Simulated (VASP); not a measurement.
Here is a VASP 6.6.1 calculation.

Contents of INCAR:

```
SYSTEM = Ti2C
ALGO = Normal
EDIFF = 1E-6
ENCUT = 520
GGA = PS
ISIF = 2
ISMEAR = 0
LASPH = .True.
LCHARG = .False.
LREAL = .False.
LWAVE = .False.
NBANDS = 21
NELM = 60
PREC = Accurate
SIGMA = 0.1
```

KPOINTS

```
k-points
0
Gamma
  4 4 4
  0 0 0
```

Contents of POSCAR:

```
Ti2C
1.0
    1.4761162702      0.8900916085      4.8379157671
   -1.5716777868      0.9006490665      4.8665503638
   -0.0386377315     -1.7868934050      4.8515221397
Ti C
2 1
Direct
    0.2496913355      0.2362156932      0.2622527162
    0.7543698795      0.7512932255      0.7547876511
    0.5125052711      0.5061852794      0.4972614912
```

Potentials or basis: VASP PAW PBE potentials, release 64 (Ti_sv, C).

Run with:

```bash
$ cat potpaw_PBE.64/Ti_sv/POTCAR potpaw_PBE.64/C/POTCAR > POTCAR
$ mpirun -np 1 vasp_std > vasp.out
```

Problem. Predict the largest force.

Solution. 1.020 eV/Å.

Problem. What does it give for the pressure?

Solution. -7.4 GPa.

Forces on the atoms (eV/Å):
```
Ti   0.125  0.532 -0.343
Ti  -0.121  0.050  1.011
C   -0.004 -0.582 -0.668
```

Caveat: the k points lie up to 0.61 Å⁻¹ apart; the PAW data sets were made with another functional, which shifts forces and pressure a little.

Cost: the PBEsol single point behind this (3 atoms in its input) needed 38 s (wall time) on one MPI rank of Intel Xeon 6975P-C (Granite Rapids). The host was shared with other jobs, which can slow a run.
